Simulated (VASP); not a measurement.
A run of VASP 6.6.1:

INCAR

```
SYSTEM = Se
  PREC = Accurate
  ENCUT = 520
  EDIFF = 1E-6
  ISMEAR = 0
  SIGMA = 0.15
  LREAL = .False.
  LASPH = .True.
  NELM = 80
  ALGO = Normal
  ISIF = 2
  LWAVE = .False.
  LCHARG = .False.
  GGA = CA
  NBANDS = 9
```

The input KPOINTS:

```
regular mesh
0
Gamma
  16 16 16
  0 0 0
```

The input POSCAR:

```
Se
1.0
    2.8527214653      0.0000000000      0.0000000000
    0.0000000000      2.8527214653      0.0000000000
    0.0000000000      0.0000000000      2.7262461294
Se
1
Direct
    0.0000000000      0.0000000000      0.0000000000
```

Potentials or basis: VASP PAW LDA potentials, release 64 (Se).

The run is started by

```bash
$ cat potpaw_LDA.64/Se/POTCAR > POTCAR
$ mpirun -np 1 vasp_std > vasp.out
```

Hardware: 1 thread of Intel(R) Xeon(R) Processor (Emerald Rapids), with other jobs on the host.

**Question.** How long does it take, and how much memory?

**Answer.** Wall time 40 s on 1 thread of Intel(R) Xeon(R) Processor (Emerald Rapids) (shared host), peak memory 0.18 GiB. Counts: scf iterations 9, k points 405.
